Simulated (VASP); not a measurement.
Crystal: TePb.

```
CELL_PARAMETERS angstrom
0.00000 3.36587 3.25541
3.36587 0.00000 3.25541
3.36587 3.36587 0.00000
ATOMIC_POSITIONS crystal
Pb 0.00000 0.00000 0.00000
Te 0.50000 0.50000 0.50000
```

This cell differs from its parent crystal: epitaxial xy strain +3.0%.

Base run:

```yaml
Program: VASP 6.6.1
Functional: PBE
Potentials_or_basis: VASP PAW PBE potentials, release 64 (Pb_d, Te)
Cutoff: 500 eV
k_mesh: 4 × 4 × 4
Occupations: gaussian, width 0.01 eV
Spin: no spin polarisation
```

Its results: band gap on the k mesh 0.85 eV; pressure -1.3 GPa.

The run is repeated on the same cell with these changes: functional from PBE to r2SCAN; cutoff from 500 eV to 550 eV; k mesh from 4 × 4 × 4 to 8 × 8 × 8. What comes out?

Band gap on the k mesh 1.14 eV; pressure -2.0 GPa.

Several settings changed at once.

Caveats: the structure was generated, so it needn't be the stable form of TePb; spin-orbit coupling is left out, which moves the levels of the heavy elements; the PAW data sets were made with another functional, which shifts forces and pressure a little (at least some runs).

A k mesh can miss the band edges.

Wall-clock times with 2 atoms in the input: PBE single point, 20 s; r2SCAN single point, 3.3 min. They ran on one MPI rank of Intel Xeon 8259CL. Launch command: `mpirun -np 1 vasp_std > vasp.out`. The times give a sense of scale, and aren't a controlled comparison. The hosts were shared, so the times are rough.
